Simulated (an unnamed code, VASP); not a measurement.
## MgO: VASP beside the unnamed code

```
Mg O
1.0
     3.41975    0.00000    0.00000
    -1.70987    2.96159    0.00000
     0.00000    0.00000    5.23574
Mg O
2 2
Direct
  0.33333 0.66667 0.99179
  0.66667 0.33333 0.49179
  0.33333 0.66667 0.38321
  0.66667 0.33333 0.88321
```

Change from the starting cell: hydrostatic strain +4.0%.

Alike in both runs: task single point; functional HSE06; k mesh 6 × 6 × 4; no spin polarisation.

```csv
,VASP,unnamed code
version,VASP 6.6.1,unnamed code
potentials or method,"VASP PAW PBE potentials, release 64 (Mg, O)","plane waves, PAW"
plane-wave cutoff (eV),520,420
occupations,"gaussian, width 0.01 eV",fixed
valence electrons in the cell,16,32
```

|  | VASP | unnamed code | unnamed code less VASP |
| --- | --- | --- | --- |
| gap on the k mesh at the Fermi level (eV) | 4.47 | 4.50 | +0.031 |
| pressure (GPa) | -12.0 | -11.8 | +0.21 |
| traceless stress, the component that is largest in VASP (GPa) | 1.70 | 1.66 | -0.039 |

VASP's potentials hold 16 valence electrons a cell and the unnamed code's 32, so a difference there can come from the potentials and not from the codes. The unnamed code's warnings: stress exchange threshold loose, stress scf threshold loose.

Cost of the runs:

- unnamed code: 34 s of wall time on 1 NVIDIA H100 GPU, with 2 threads of an AMD EPYC 7R13 (Zen 3).

Each time is that of a single run on a shared host, so it is rough. A run may also have computed things that aren't shown. The unnamed code was a development build. These times show the scale of the cost.
